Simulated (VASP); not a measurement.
**C: single point with LDA**

C:

```
C
1.0
     2.57676    0.00000    0.00000
    -1.28838    2.23154    0.00000
     0.00000    0.00000    7.63927
C
8
Direct
  0.00000 0.00000 0.09001
  0.00000 0.00000 0.59001
  0.00000 0.00000 0.40999
  0.00000 0.00000 0.90999
  0.33333 0.66667 0.15782
  0.66667 0.33333 0.65782
  0.33333 0.66667 0.34218
  0.66667 0.33333 0.84218
```

This cell differs from its parent crystal: atoms displaced along a vibrational mode, the cell strained.

| Property | Result |
| --- | --- |
| Program | VASP 6.6.1 |
| Task | single point |
| Functional | LDA |
| Potentials or basis | VASP PAW LDA potentials, release 64 (C_h) |
| Cutoff | 1300 eV |
| k mesh | 12 × 12 × 4 |
| Occupations | gaussian, width 0.05 eV |
| Spin | no spin polarisation |

- Pressure: 15.6 GPa
- Largest force: 3.633 eV/Å
- Band gap on the k mesh: 2.77 eV (least direct gap 3.29 eV)

Forces on the atoms (eV/Å):
```
C    0.000  0.000  3.633
C    0.000  0.000  3.633
C    0.000  0.000 -3.633
C    0.000  0.000 -3.633
C    0.000  0.000 -3.183
C    0.000  0.000 -3.183
C    0.000  0.000  3.183
C    0.000  0.000  3.183
```

Stress tensor (GPa, compression positive):
```
-40.26   0.00   0.00
  0.00 -40.26   0.00
  0.00   0.00 127.21
```

Levels at points of the mesh, in eV from the valence-band top:
```
           k point  band 13  band 14  band 15  band 16  band 17  band 18  band 19  band 20
(0.00, 0.00, 0.00)    -2.92    -1.72     0.00     0.00     3.29     3.29     5.92     6.05
(0.50, 0.00, 0.00)    -5.77    -4.94    -4.36    -2.59     2.77     4.40     4.93     6.25
(0.00, 0.00, 0.50)    -1.27    -1.27    -1.27    -1.27     4.68     4.68     4.68     4.68
(0.50, 0.00, 0.50)    -5.55    -5.55    -3.84    -3.84     3.26     3.26     6.74     6.74
```

Run time: 72 s on 1 thread of AMD EPYC 9R45 96-Core Processor (Zen 5), with other jobs on the host, peak memory 0.28 GiB.

Caveat: the cell differs from its parent crystal (atoms displaced along a vibrational mode, the cell strained); the stress differs along the axes, from -40 to 127 GPa; forces of over 1 eV/Å act on the atoms, so gaps and moduli don't describe the material at rest. A k mesh can miss the band edges.
